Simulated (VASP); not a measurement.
**ScAuSe2: relaxation of cell and atoms with PBEsol**

Crystal: ScAuSe2.

```
CELL_PARAMETERS angstrom
1.87790 1.08421 6.61506
-1.87790 1.08421 6.61506
0.00000 -2.16841 6.61506
ATOMIC_POSITIONS crystal
Sc 0.50000 0.50000 0.50000
Se 0.23958 0.23958 0.23958
Se 0.76042 0.76042 0.76042
Au 0.00000 0.00000 0.00000
```

```yaml
Program: VASP 6.6.1
Task: relaxation of cell and atoms
Functional: PBEsol
Potentials_or_basis: VASP PAW PBE potentials, release 64 (Sc_sv, Se, Au)
Cutoff: 600 eV
k_mesh: 6 × 6 × 6
Occupations: gaussian, width 0.1 eV
Spin: no spin polarisation
Dipole_correction: no
Further_INCAR_settings: ALGO = Normal; EDIFF = 1e-07; IBRION = 2; EDIFFG = -0.05; NSW = 100; ISIF = 3
```

- Relaxed volume: 20.96 Å³/atom
- Relaxed cell: a = 6.518 Å, b = 6.518 Å, c = 6.518 Å, α = 35.59°, β = 35.59°, γ = 35.59°
- Space group after relaxing (to 0.05 Å): R-3m (No. 166)
- Energy gained by relaxing: 80.5 meV/atom
- Ionic steps: 9
- Pressure after relaxing: 0.1 GPa
- Largest force after relaxing: 0.045 eV/Å
- Band gap on the k mesh: 0.40 eV, indirect (least direct gap 0.83 eV)

Forces on the atoms (eV/Å):
```
Sc   0.000  0.000  0.000
Se   0.000  0.000 -0.045
Se   0.000  0.000  0.045
Au   0.000  0.000  0.000
```

Step by step:
| step | energy change (eV) | largest force (eV/Å) | pressure (GPa) | volume (Å³) |
| --- | --- | --- | --- | --- |
| 1 | 0.0000 | 1.2496 | 5.99 | 80.81 |
| 2 | -0.1457 | 0.3234 | -3.95 | 89.96 |
| 3 | -0.1717 | 0.5524 | -1.55 | 87.20 |
| 4 | -0.2354 | 0.3887 | -1.03 | 86.09 |
| 5 | -0.3066 | 0.0943 | 0.94 | 83.27 |
| 6 | -0.3149 | 0.1610 | -0.86 | 84.85 |
| 7 | -0.3154 | 0.1480 | -0.51 | 84.53 |
| 8 | -0.3214 | 0.0793 | -0.12 | 84.07 |
| 9 | -0.3222 | 0.0453 | 0.08 | 83.83 |

Final structure:
```xyz
4
Lattice="1.9920 1.1501 6.0985 -1.9920 1.1501 6.0985 0.0000 -2.3002 6.0985" Properties=species:S:1:pos:R:3 pbc="T T T"
Sc    0.0000    0.0000    9.1478
Se    0.0000    0.0000    4.5291
Se    0.0000    0.0000   13.7665
Au    0.0000    0.0000    0.0000
```

Levels at points of the mesh, in eV from the valence-band top:
| k point | band 13 | band 14 | band 15 | band 16 | band 17 | band 18 | band 19 | band 20 | band 21 |
| --- | --- | --- | --- | --- | --- | --- | --- | --- | --- |
| (0.00, 0.00, 0.00) | -1.81 | -1.81 | -1.49 | -1.49 | -1.06 | 0.83 | 1.00 | 1.00 | 1.55 |
| (0.50, 0.00, 0.00) | -3.32 | -3.23 | -2.97 | -0.94 | -0.75 | 0.61 | 1.69 | 1.76 | 2.32 |
| (0.50, 0.50, 0.00) | -3.04 | -3.03 | -2.56 | -1.31 | -0.64 | 0.40 | 1.01 | 1.76 | 1.80 |
| (0.50, 0.50, 0.50) | -3.09 | -3.05 | -3.05 | 0.00 | 0.00 | 0.83 | 0.83 | 0.97 | 2.76 |

Wall time 18 min on 1 thread of Intel(R) Xeon(R) Platinum 8488C (Sapphire Rapids), on a shared host, peak memory 0.54 GiB.

Caveat: the PAW data sets were made with another functional, which shifts forces and pressure a little; spin-orbit coupling is left out, which moves the levels of the heavy elements; the relaxation stopped at a loose force limit of 0.05 eV/Å, so its end isn't a converged minimum. A k mesh can miss the band edges.
